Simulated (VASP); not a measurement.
# FeNi (P4/mmm) in VASP: further runs, part 2 of 2

VASP 6.6.1.

## (4) Single point, PBEsol, collinear spin, ferromagnetic start (biaxial strain in the a-b plane: +3.0 %)

Contents of INCAR:

```
PREC = Accurate
ENCUT = 520
EDIFF = 1E-6
ISMEAR = 0
SIGMA = 0.1
LREAL = F
LASPH = T
NELM = 150
ALGO = Normal
ISIF = 2
LWAVE = F
LCHARG = T
ISPIN = 2
MAGMOM = 2.79 0.75
LORBIT = 11
LMAXMIX = 4
GGA = PS
LELF = T
LVHAR = T
NBANDS = 20
```

Contents of KPOINTS:

```
regular mesh
0
Gamma
  16 16 12
```

Contents of POSCAR:

```
FeNi
1.0
    2.5421881192      0.0000000000      0.0000000000
    0.0000000000      2.5421881192      0.0000000000
    0.0000000000      0.0000000000      3.4693415342
Fe Ni
1 1
Direct
    0.0000000000      0.0000000000      0.0000000000
    0.5000000000      0.5000000000      0.5000000000
```

Launch:

```
cat potpaw_PBE.64/Fe/POTCAR potpaw_PBE.64/Ni/POTCAR > POTCAR
mpirun -np 1 vasp_std > vasp.out
```

Run time: 3.8 min. Hardware: 1 thread of Intel Xeon Platinum 8375C at 2.90GHz (Ice Lake), shared host; peak memory 0.32 GiB.

It converged, with:

```yaml
Free_energy: -15.1301 eV
Pressure: -7.2 GPa
Net_moment: 3.28 μB per cell
Site_moments: Fe +2.63; Ni +0.65 μB
Valence_electrons_inside_the_program's_atomic_spheres: Fe 7.18; Ni 9.37
```

Stress tensor (GPa, compression positive):
```
-9.11  0.00  0.00
 0.00 -9.11  0.00
 0.00  0.00 -3.34
```

Levels at points of the mesh, in eV from the Fermi level:
Spin up:
| k point | band 9 | band 10 | band 11 | band 12 | band 13 | band 14 |
| --- | --- | --- | --- | --- | --- | --- |
| (0.00, 0.00, 0.00) | -0.72 | -0.47 | -0.47 | 2.88 | 9.87 | 13.88 |
| (0.50, 0.00, 0.00) | -1.55 | -1.51 | 0.53 | 1.14 | 11.77 | 11.79 |
| (0.50, 0.50, 0.00) | -0.42 | -0.25 | 2.07 | 2.07 | 8.73 | 9.14 |
| (0.00, 0.00, 0.50) | -1.75 | -1.75 | -1.18 | -1.16 | 18.35 | 18.35 |
| (0.50, 0.00, 0.50) | -0.66 | -0.59 | -0.44 | -0.34 | 5.62 | 6.11 |
| (0.50, 0.50, 0.50) | -0.84 | -0.24 | 7.65 | 7.65 | 7.69 | 7.69 |
Spin down:
```
           k point  band 5  band 6  band 7  band 8  band 9  band 10  band 11  band 12
(0.00, 0.00, 0.00)   -1.46   -0.78   -0.59    0.44    1.65     1.65     1.94     3.06
(0.50, 0.00, 0.00)   -1.36   -1.28   -0.97   -0.84    0.68     1.13     1.34     3.36
(0.50, 0.50, 0.00)    0.20    0.63    1.47    1.47    1.67     2.20     2.20     2.33
(0.00, 0.00, 0.50)   -1.26   -1.06   -1.06   -0.51    0.43     0.76     0.76     1.83
(0.50, 0.00, 0.50)   -1.45   -0.46   -0.38   -0.18    0.41     1.44     1.61     1.79
(0.50, 0.50, 0.50)   -1.64   -1.64   -0.79    0.20    1.21     2.34     8.25     8.25
```

Caveat: the cell differs from its parent crystal (biaxial strain in the a-b plane: +3.0 %); the stress differs along the axes, from -9 to -3 GPa; the PAW data sets were made with another functional, which shifts forces and pressure a little.

## (5) Single point, PBEsol, collinear spin, ferromagnetic start (uniaxial strain along c: -1.0 %)

Contents of INCAR:

```
SYSTEM = FeNi
ALGO = Fast
EDIFF = 1E-7
ENCUT = 520
GGA = PS
ISIF = 2
ISMEAR = 0
ISPIN = 2
LASPH = .True.
LCHARG = .False.
LMAXMIX = 4
LORBIT = 11
LREAL = .False.
LWAVE = .False.
MAGMOM = 2.79 0.75
NBANDS = 20
NELM = 150
PREC = Accurate
SIGMA = 0.1
```

Contents of KPOINTS:

```
k-points
0
Gamma
  16 16 12
  0 0 0
```

Contents of POSCAR:

```
FeNi
1.0
    2.4743141648      0.0000000000      0.0000000000
    0.0000000000      2.4743141648      0.0000000000
    0.0000000000      0.0000000000      3.4976050090
Fe Ni
1 1
Direct
    0.0000000000      0.0000000000      0.0000000000
    0.5000000000      0.5000000000      0.5000000000
```

Potentials or basis: VASP PAW PBE potentials, release 64 (Fe, Ni).

Launch:

```
cat potpaw_PBE.64/Fe/POTCAR potpaw_PBE.64/Ni/POTCAR > POTCAR
mpirun -np 1 vasp_std > vasp.out
```

OUTCAR:

```text
SYSTEM = FeNi
   EDIFF = 1E-7
   ENCUT = 520
   GGA = PS
   ISIF = 2
   ISMEAR = 0
   ISPIN = 2
   LASPH = .True.
   LORBIT = 11
   LREAL = .False.
   NELM = 150
   PREC = Accurate

 ion  position               nearest neighbor table
   1  0.000  0.000  0.000-   2 2.47   2 2.47   2 2.47   2 2.47   2 2.47   2 2.47   2 2.47   2 2.47

   2  0.500  0.500  0.500-   1 2.47   1 2.47   1 2.47   1 2.47   1 2.47   1 2.47   1 2.47   1 2.47

  LATTYP: Found a simple tetragonal cell.
 ALAT       =     2.4743141648
 C/A-ratio  =     1.4135654472

  Lattice vectors:

 A1 = (   2.4743141648,   0.0000000000,   0.0000000000)
 A2 = (   0.0000000000,   2.4743141648,   0.0000000000)
 A3 = (   0.0000000000,   0.0000000000,   3.4976050090)

Analysis of symmetry for initial positions (statically):
=====================================================================
 Subroutine PRICEL returns:
 Original cell was already a primitive cell.

 Routine SETGRP: Setting up the symmetry group for a
 simple tetragonal supercell.

 Subroutine GETGRP returns: Found 16 space group operations
 (whereof 16 operations were pure point group operations)
 out of a pool of 16 trial point group operations.

The static configuration has the point symmetry D_4h.

Analysis of symmetry for dynamics (positions and initial velocities):
=====================================================================
 Subroutine PRICEL returns:
 Original cell was already a primitive cell.

 Routine SETGRP: Setting up the symmetry group for a
 simple tetragonal supercell.

 Subroutine GETGRP returns: Found 16 space group operations
 (whereof 16 operations were pure point group operations)
 out of a pool of 16 trial point group operations.

The dynamic configuration has the point symmetry D_4h.

Analysis of structural, dynamic, and magnetic symmetry:
=====================================================================
[... 143 lines left out ...]
 Gauss-broadening in eV      SIGMA  =   0.10
  energy-cutoff  :      520.00
  volume of cell :       21.41
 maximum number of plane-waves:       606
   NGX =  9   NGY =  9   NGZ = 13

 number of electron      18.0000007 magnetization       3.1659887

 Free energy of the ion-electron system (eV)
  ---------------------------------------------------
  ext. energy  EPLUGINS =         0.00000000
  ---------------------------------------------------
  free energy    TOTEN  =       -15.16262647 eV

  energy without entropy =      -15.15550626  energy(sigma->0) =      -15.15906636

 E-fermi :   7.9999     XC(G=0): -13.5684

 val. band max:        7.9980735586   @ k =   0.4375   0.0625   0.2500
 cond. band min:       8.0031660367   @ k =   0.5000   0.4375   0.3333
 fundamental gap:      0.0050924781
 Fermi energy:         7.9999143803

 spin component 1

 k-point     1 :       0.0000    0.0000    0.0000
  band No.  band energies     occupation
      1      -1.1901      1.00000
      2       2.6574      1.00000
      3       3.3535      1.00000
      4       5.3631      1.00000
      5       5.3631      1.00000
      6       5.3902      1.00000
[... 541 lines left out ...]
     19      36.0092      0.00000
     20      36.0653      0.00000

 [... further k-points ...]

 spin component 2

 k-point     1 :       0.0000    0.0000    0.0000
  band No.  band energies     occupation
      1      -1.0377      1.00000
      2       3.7354      1.00000
      3       4.4577      1.00000
      4       6.5381      1.00000
      5       6.5381      1.00000
      6       6.9853      1.00000
[... 541 lines left out ...]
     19      36.1028      0.00000
     20      36.1451      0.00000

 [... further k-points ...]
[... 5 lines left out ...]
  --------------------------------------------------------------------------------------
  -------------------------------------------------------------------------------------
  Total        0.0878182      0.0878182      0.3631031      0.0000000      0.0000000      0.0000000
  in kB        6.5707482      6.5707482     27.1681529      0.0000000      0.0000000      0.0000000
  external PRESSURE =      13.4365497 kB  Pullay stress =       0.0000000 kB

 VOLUME and BASIS-vectors are now :
 -----------------------------------------------------------------------------
  energy-cutoff  :      520.00
  volume of cell :       21.41
      direct lattice vectors                 reciprocal lattice vectors
     2.474314165  0.000000000  0.000000000     0.404152397  0.000000000  0.000000000
     0.000000000  2.474314165  0.000000000     0.000000000  0.404152397  0.000000000
     0.000000000  0.000000000  3.497605009     0.000000000  0.000000000  0.285909929

 POSITION                                       TOTAL-FORCE (eV/Angst)
 -----------------------------------------------------------------------------------
      0.00000      0.00000      0.00000         0.000000      0.000000      0.000000
      1.23716      1.23716      1.74880         0.000000      0.000000      0.000000
 -----------------------------------------------------------------------------------
    total drift:                                0.000000     -0.000000     -0.000000

  FREE ENERGIE OF THE ION-ELECTRON SYSTEM (eV)
  ---------------------------------------------------
  free  energy   TOTEN  =       -15.1626264678 eV

  energy  without entropy=      -15.1555062586  energy(sigma->0) =      -15.15906636

 total charge

# of ion       s       p       d       tot
------------------------------------------
    1        0.497   0.549   6.234   7.280
    2        0.541   0.584   8.332   9.457
--------------------------------------------------
tot          1.038   1.133  14.566  16.736

 magnetization (x)

# of ion       s       p       d       tot
------------------------------------------
    1       -0.001  -0.020   2.554   2.534
    2       -0.027  -0.061   0.706   0.618
--------------------------------------------------
tot         -0.028  -0.081   3.260   3.151
```

stdout:

```text
POSCAR found type information on POSCAR FeNi
 POSCAR found :  2 types and       2 ions
 scaLAPACK will be used
 -----------------------------------------------------------------------------
|                                                                             |
|                                                                             |
|     You enforced a specific xc type in the INCAR file but a different       |
|     I HOPE YOU KNOW WHAT YOU ARE DOING!                                     |
|                                                                             |
 -----------------------------------------------------------------------------

 LDA part: xc-table for (Slater+PW92), standard interpolation
 POSCAR, INCAR and KPOINTS ok, starting setup
 FFT: planning ... GRIDC
 FFT: planning ... GRID_SOFT
 FFT: planning ... GRID
 WAVECAR not read
 entering main loop
WARNING in EDDRMM: call to ZHEGV failed, returncode =   8  4     20
WARNING in EDDRMM: call to ZHEGV failed, returncode =   8  4     19
WARNING in EDDRMM: call to ZHEGV failed, returncode =   8  4     19
WARNING in EDDRMM: call to ZHEGV failed, returncode =   6  3     20
WARNING in EDDRMM: call to ZHEGV failed, returncode =   8  4     20
WARNING in EDDRMM: call to ZHEGV failed, returncode =   8  4     20
WARNING in EDDRMM: call to ZHEGV failed, returncode =   6  3     18
WARNING in EDDRMM: call to ZHEGV failed, returncode =   8  4     15
WARNING in EDDRMM: call to ZHEGV failed, returncode =   6  3     20
WARNING in EDDRMM: call to ZHEGV failed, returncode =   8  4     19
WARNING in EDDRMM: call to ZHEGV failed, returncode =   6  3     19
 num prob  num prob WARNING in EDDRMM: call to ZHEGV failed, returncode =   8  4     20
WARNING in EDDRMM: call to ZHEGV failed, returncode =   8  4     16
```

It took 3.6 min on 1 thread of Intel Xeon Platinum 8488C (Sapphire Rapids), shared host; peak memory 0.32 GiB.

What came out:

```yaml
Free_energy: -15.1626 eV
Pressure: 1.3 GPa
Net_moment: 3.17 μB per cell
Site_moments: Fe +2.53; Ni +0.62 μB
Valence_electrons_inside_the_program's_atomic_spheres: Fe 7.28; Ni 9.46
```

Stress tensor (GPa, compression positive):
```
0.66 0.00 0.00
0.00 0.66 0.00
0.00 0.00 2.72
```

Levels at points of the mesh, in eV from the Fermi level:
Spin up:
| k point | band 8 | band 9 | band 10 | band 11 | band 12 | band 13 | band 14 | band 15 |
| --- | --- | --- | --- | --- | --- | --- | --- | --- |
| (0.00, 0.00, 0.00) | -1.41 | -0.58 | -0.33 | -0.33 | 2.45 | 9.78 | 14.97 | 14.97 |
| (0.50, 0.00, 0.00) | -1.86 | -1.50 | -1.34 | 0.83 | 1.54 | 11.91 | 11.92 | 12.87 |
| (0.50, 0.50, 0.00) | -0.34 | -0.34 | 0.09 | 2.46 | 2.46 | 9.56 | 9.96 | 14.41 |
| (0.00, 0.00, 0.50) | -1.71 | -1.62 | -1.62 | -1.05 | -0.96 | 19.36 | 19.36 | 19.81 |
| (0.50, 0.00, 0.50) | -0.63 | -0.49 | -0.44 | -0.43 | -0.32 | 6.04 | 6.60 | 21.67 |
| (0.50, 0.50, 0.50) | -1.55 | -0.67 | 0.09 | 8.01 | 8.01 | 8.11 | 8.11 | 10.09 |
Spin down:
```
           k point  band 5  band 6  band 7  band 8  band 9  band 10  band 11  band 12
(0.00, 0.00, 0.00)   -1.46   -1.01   -0.49    0.32    1.75     1.75     2.09     2.63
(0.50, 0.00, 0.00)   -1.60   -1.28   -1.11   -0.81    0.73     1.24     1.60     3.65
(0.50, 0.50, 0.00)    0.33    0.66    1.49    1.49    1.79     2.54     2.61     2.61
(0.00, 0.00, 0.50)   -1.45   -1.03   -1.03   -0.42    0.21     0.87     0.87     2.00
(0.50, 0.00, 0.50)   -1.39   -0.66   -0.39   -0.14    0.54     1.46     1.70     1.90
(0.50, 0.50, 0.50)   -1.70   -1.70   -0.85    0.33    1.19     2.54     8.68     8.68
```

Caveat: the cell differs from its parent crystal (uniaxial strain along c: -1.0 %); the PAW data sets were made with another functional, which shifts forces and pressure a little.

## (6) Summary

```csv
cell,gap on the mesh (eV),pressure (GPa),moment (μB)
"a = 2.493, b = 2.493, c = 3.512 Å, 2 atoms",none,-2.5,3.21
"a = 2.542, b = 2.542, c = 3.429 Å, 2 atoms",none,-4.8,3.28
"a = 2.542, b = 2.542, c = 3.469 Å, 2 atoms",none,-7.2,3.28
"a = 2.474, b = 2.474, c = 3.498 Å, 2 atoms",none,1.3,3.17
```

Alike in all rows: task single point; level PBEsol; potentials or basis VASP PAW PBE potentials, release 64 (Fe, Ni); spin collinear, ferromagnetic start; k mesh 16 × 16 × 12; cutoff (eV) 520; smearing gaussian 0.1 eV.

Caveats: the PAW data sets were made with another functional, which shifts forces and pressure a little; the stress differs along the axes, from -7 to 0 GPa (at least some runs); the stress differs along the axes, from -9 to -3 GPa (at least some runs).

Total energies depend on the potentials used, so only differences within one code and one set of settings carry meaning.
